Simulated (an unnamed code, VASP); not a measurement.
# One calculation of SiSO, two programs

INCAR

```
SYSTEM = SiSO
PREC = Accurate ; ENCUT = 520
EDIFF = 1E-7 ; ISMEAR = -1
SIGMA = 0.02 ; LREAL = .False.
LASPH = .True. ; NELM = 100
ALGO = Normal ; ISIF = 2
LWAVE = .False. ; LCHARG = .True.
LDIPOL = .True. ; IDIPOL = 3
DIPOL = 0.5 0.5 0.313 ; GGA = CA
LELF = .True. ; LVHAR = .True.
LVACPOTAV = .True. ; NBANDS = 15
```

Contents of KPOINTS:

```
Automatic mesh
0
Gamma
  12 12 1
  0 0 0
```

File POSCAR:

```
SiSO
1.0
    2.9344772862      0.0000000000      0.0000000000
   -1.4672386431      2.5413318767      0.0000000000
    0.0000000000      0.0000000000     28.7492293624
Si O S
1 1 1
Direct
    0.3333333333      0.6666666667      0.3184609592
    0.6666666667      0.3333333333      0.3537518450
    0.6666666667      0.3333333333      0.2669428045
```

Input for the unnamed code:

```yaml
crystal:
  lattice:
    - [2.9344772862, 0.0, 0.0]
    - [-1.4672386431, 2.5413318767, 0.0]
    - [0.0, 0.0, 28.7492293624]
  atoms:
    - { symbol: Si, position: [0.3333333333, 0.6666666667, 0.3184609592] }
    - { symbol: O, position: [0.6666666667, 0.3333333333, 0.353751845] }
    - { symbol: S, position: [0.6666666667, 0.3333333333, 0.2669428045] }
  periodic: [true, true, false]
kpoints:
  mp_grid: { grid: [12, 12, 1] }
  band_path:
    path: [[0.0, 0.0, 0.0], [0.5, 0.0, 0.0], [0.3333333333, 0.3333333333, 0.0]]
    npoints: 1
hamiltonian:
  xc: lda
scf:
  occupations: { method: fermi_dirac, width: 0.02 }
  n_extra_bands: 4
output:
  forces: true
  stress: true
  eigenvalues: true
```

Alike in both runs: task single point; functional LDA; k mesh 12 × 12 × 1; occupations fermi-dirac, width 0.02 eV; no spin polarisation.

```csv
,VASP,unnamed code
version,VASP 6.6.1,unnamed code
potentials or method,"VASP PAW LDA potentials, release 64 (Si, O, S)","plane waves, PAW"
plane-wave cutoff (eV),520,420
valence electrons in the cell,16,16
```

```csv
,VASP,unnamed code,unnamed code less VASP
rms of the force components (eV/Å),0.121,0.151,+0.0301
```

LDA's correlation is that of Perdew and Zunger in VASP and of Perdew and Wang (1992) in the unnamed code. Atom by atom the forces differ by 0.030 eV/Å (rms over components).

Cost of the runs:

|  | unnamed code | VASP |
| --- | --- | --- |
| wall time | 2.8 s | not given |
| run on | 4 threads | 1 core |
| processor | Arm Neoverse V1 | Intel Xeon 6975P-C (Granite Rapids) |
| launch command | `dft run input.yaml --threads 4 --pin off --max-ram 5529MiB --backend cpu --events-out ev --progress --plain --runs-dir out` | `mpirun -np 1 vasp_std > vasp.out` |

Each time is that of a single run on a shared host, so it is rough. A time includes anything else that the run computed. The unnamed code was a development build.
